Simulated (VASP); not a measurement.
# C in VASP: single point with PBEsol+D4

Aim: the single point of C with PBEsol+D4.

Program: VASP 6.6.1. These are calculated values, not measurements. Logs are shortened: lines on timing, memory, paths and dates and some standing lists are left out, and cuts for length are marked.

## 1. The cell of the first run

The cell holds a slab with vacuum, 2 atoms: a = 2.457 Å, b = 2.457 Å, c = 28.980 Å, α = 90.00°, β = 90.00°, γ = 120.00°.

## 2. Single point, PBEsol+D4

The input, INCAR:

```
SYSTEM = C
PREC     = Accurate       ! precision mode
ENCUT    = 520            ! plane-wave cutoff, eV
EDIFF    = 1E-6           ! SCF threshold, eV
ISMEAR   = 0              ! smearing method
SIGMA    = 0.04           ! smearing width, eV
LREAL    = .False.        ! projectors in reciprocal space
LASPH    = .True.         ! aspherical terms in the spheres
NELM     = 120            ! most SCF steps
ALGO     = Normal         ! electronic algorithm
ISIF     = 2              ! what is computed and relaxed
LWAVE    = .False.        ! write WAVECAR
LCHARG   = .False.        ! write CHGCAR
LDIPOL   = .True.       
IDIPOL   = 3            
DIPOL    = 0.5 0.5 0.627
GGA      = PS             ! functional
IVDW     = 13             ! dispersion correction
NBANDS   = 11             ! bands
GGA_COMPAT= .False.      
NELMDL   = -8
```

The input, KPOINTS:

```
regular mesh
0
Gamma
  15 15 1
  0 0 0
```

The input, POSCAR:

```
C
1.0
    2.4568680360      0.0000000000      0.0000000000
   -1.2284340180      2.1277101329      0.0000000000
    0.0000000000      0.0000000000     28.9804600188
C
2
Direct
    0.3333333333      0.6666666667      0.6267346892
    1.0000000000      0.0000000000      0.6267969704
```

Potentials or basis: VASP PAW PBE potentials, release 64 (C).

The run is started by

```bash
cat potpaw_PBE.64/C/POTCAR > POTCAR
mpirun -np 1 vasp_std > vasp.out
```

OUTCAR:

```text
SYSTEM = C
   PREC = Accurate
   ENCUT = 520
   EDIFF = 1E-6
   ISMEAR = 0
   LREAL = .False.
   LASPH = .True.
   NELM = 120
   ISIF = 2
   GGA = PS
   IVDW = 13
   NELMDL = -8

 ion  position               nearest neighbor table
   1  0.333  0.667  0.627-   2 1.42   2 1.42   2 1.42
   2  0.000  0.000  0.627-   1 1.42   1 1.42   1 1.42

  LATTYP: Found a hexagonal cell.
 ALAT       =     2.4568680360
 C/A-ratio  =    11.7956925623

  Lattice vectors:

 A1 = (   2.4568680360,   0.0000000000,   0.0000000000)
 A2 = (  -1.2284340180,   2.1277101329,   0.0000000000)
 A3 = (   0.0000000000,   0.0000000000,  28.9804600188)

Analysis of symmetry for initial positions (statically):
=====================================================================
 Subroutine PRICEL returns:
 Original cell was already a primitive cell.

 Routine SETGRP: Setting up the symmetry group for a
 hexagonal supercell.

 Subroutine GETGRP returns: Found 12 space group operations
 (whereof  6 operations were pure point group operations)
 out of a pool of 24 trial point group operations.

The static configuration has the point symmetry C_3v.
 The point group associated with its full space group is D_3d.

Analysis of symmetry for dynamics (positions and initial velocities):
=====================================================================
 Subroutine PRICEL returns:
 Original cell was already a primitive cell.

 Routine SETGRP: Setting up the symmetry group for a
 hexagonal supercell.

 Subroutine GETGRP returns: Found 12 space group operations
 (whereof  6 operations were pure point group operations)
 out of a pool of 24 trial point group operations.

The dynamic configuration has the point symmetry C_3v.
 The point group associated with its full space group is D_3d.

 Subroutine INISYM returns: Found 12 space group operations
 (whereof  6 operations are pure point group operations),
 and found     1 'primitive' translations

----------------------------------------------------------------------------------------

                                     Primitive cell

  volume of cell :     151.4954

  direct lattice vectors                    reciprocal lattice vectors
     2.456868036  0.000000000  0.000000000     0.407022268  0.234994416  0.000000000
    -1.228434018  2.127710133  0.000000000     0.000000000  0.469988832  0.000000000
     0.000000000  0.000000000 28.980460019     0.000000000  0.000000000  0.034506009

[... 97 lines left out ...]
   EFERMI =   0.00;   METHOD = LEGACY
   ISMEAR =     0;   SIGMA  =   0.04  broadening in eV -4-tet -1-fermi 0-gaus
   EFERMI_NEDOS =   21; number of points for ismear=-14 and -15
   IALGO  =     38    algorithm
   IMIX   =      4    mixing-type and parameters
     AMIX     =   0.40;   BMIX     =  1.00
     AMIX_MAG =   1.60;   BMIX_MAG =  1.00
  volume/ion in A,a.u.               =      75.75       511.17
  Fermi-wavevector in a.u.,A,eV,Ry     =   0.614193  1.160657  5.132570  0.377233
  Thomas-Fermi vector in A             =   1.671115
   LORBIT       =      0    0 simple, 1 ext, 2 COOP (PROOUT), +10 PAW based schemes
   GGA     = PS    functional components
   LHFCALC =     F    Hartree Fock is set to
   AEXX    =    0.0000 exact exchange contribution
   IVDW    =    13    specifies the selected vdW correction
   LEPSILON=     F    determine dielectric tensor
   LRPA    =     F    only Hartree local field effects (RPA)
 non-spin polarized calculation
 Gauss-broadening in eV      SIGMA  =   0.04
  energy-cutoff  :      520.00
  volume of cell :      151.50
 maximum number of plane-waves:      4134
   NGX =  9   NGY =  9   NGZ =107

 dipolmoment           0.000000      0.000000     -0.000000 electrons x Angstroem

 number of electron       7.9999998 magnetization

 dipolmoment           0.000000      0.000000      0.000003 electrons x Angstroem

 Free energy of the ion-electron system (eV)
  ---------------------------------------------------
  ext. energy  EPLUGINS =         0.00000000
  ---------------------------------------------------
  free energy    TOTEN  =       -19.28043173 eV

  energy without entropy =      -19.28003053  energy(sigma->0) =      -19.28023113

 E-fermi :  -3.2545     XC(G=0):  -1.5213

 val. band max:       -3.2544702076   @ k =   0.3333   0.3333   0.0000
 cond. band min:      -3.2544700969   @ k =   0.3333   0.3333   0.0000
 fundamental gap:      0.0000001107
 Fermi energy:        -3.2544701523

 k-point     1 :       0.0000    0.0000    0.0000
  band No.  band energies     occupation
      1     -22.8279      2.00000
      2     -10.9784      2.00000
      3      -6.2563      2.00000
      4      -6.2563      2.00000
      5       0.1157      0.00000
      6       0.8735      0.00000
      7       1.0519      0.00000
      8       1.4159      0.00000
      9       1.6512      0.00000
     10       2.3583      0.00000
     11       2.6637      0.00000
[... 309 lines left out ...]
 k-point    24 :       0.4000    0.2000    0.0000
  band No.  band energies     occupation
      1     -16.8947      2.00000
      2     -15.9836      2.00000
      3     -12.1443      2.00000
      4      -4.7719      2.00000
      5      -1.9561      0.00000
      6       7.6604      0.00000
      7       8.0593      0.00000
      8       8.7949      0.00000
      9       9.0051      0.00000
     10      10.0494      0.00000
     11      10.3581      0.00000

 [... further k-points ...]

------------------------ aborting loop because EDIFF is reached ----------------------------------------

 vacuum level on the upper side and lower side of the slab       (xc-potential included)        -0.009        -0.009

  DFT-D4 for vdW energy calculation

  Edisp (eV):   -0.09771

  FORCE on cell =-STRESS in cart. coord.  units (eV):
  Direction    XX          YY          ZZ          XY          YZ          ZX
  --------------------------------------------------------------------------------------
  -------------------------------------------------------------------------------------
  Total       0.12521     0.12521    -0.01059     0.00000     0.00000     0.00000
  in kB       1.32420     1.32420    -0.11196     0.00000     0.00000     0.00000
  external pressure =        0.85 kB  Pullay stress =        0.00 kB

 VOLUME and BASIS-vectors are now :
 -----------------------------------------------------------------------------
  energy-cutoff  :      520.00
  volume of cell :      151.50
      direct lattice vectors                 reciprocal lattice vectors
     2.456868036  0.000000000  0.000000000     0.407022268  0.234994416  0.000000000
    -1.228434018  2.127710133  0.000000000     0.000000000  0.469988832  0.000000000
     0.000000000  0.000000000 28.980460019     0.000000000  0.000000000  0.034506009

 POSITION                                       TOTAL-FORCE (eV/Angst)
 -----------------------------------------------------------------------------------
     -0.00000      1.41847     18.16306        -0.000000      0.000000      0.030523
      0.00000      0.00000     18.16486         0.000000     -0.000000     -0.030523
 -----------------------------------------------------------------------------------
    total drift:                                0.000000      0.000000      0.000032

  FREE ENERGIE OF THE ION-ELECTRON SYSTEM (eV)
  ---------------------------------------------------
  free  energy   TOTEN  =       -19.3781413638 eV

  energy  without entropy=      -19.3777401623  energy(sigma->0) =      -19.37794076

 vacuum level on the upper side and lower side of the slab         1.035         1.035
```

Run time: 62 s. Hardware: 1 thread of Intel Xeon (Emerald Rapids), shared host; peak memory 0.24 GiB.

What came out:

```yaml
Free_energy: -19.3781 eV
Largest_force: 0.031 eV/Å
Band_gap_on_the_k_mesh: zero (filled and empty bands touch)
Dispersion_energy_per_atom: -0.049 eV
```

Forces in eV/Å, atoms in the order of the input:
```
C    0.000  0.000  0.031
C    0.000  0.000 -0.031
```

Caveat: the PAW data sets were made with another functional, which shifts forces and pressure a little.
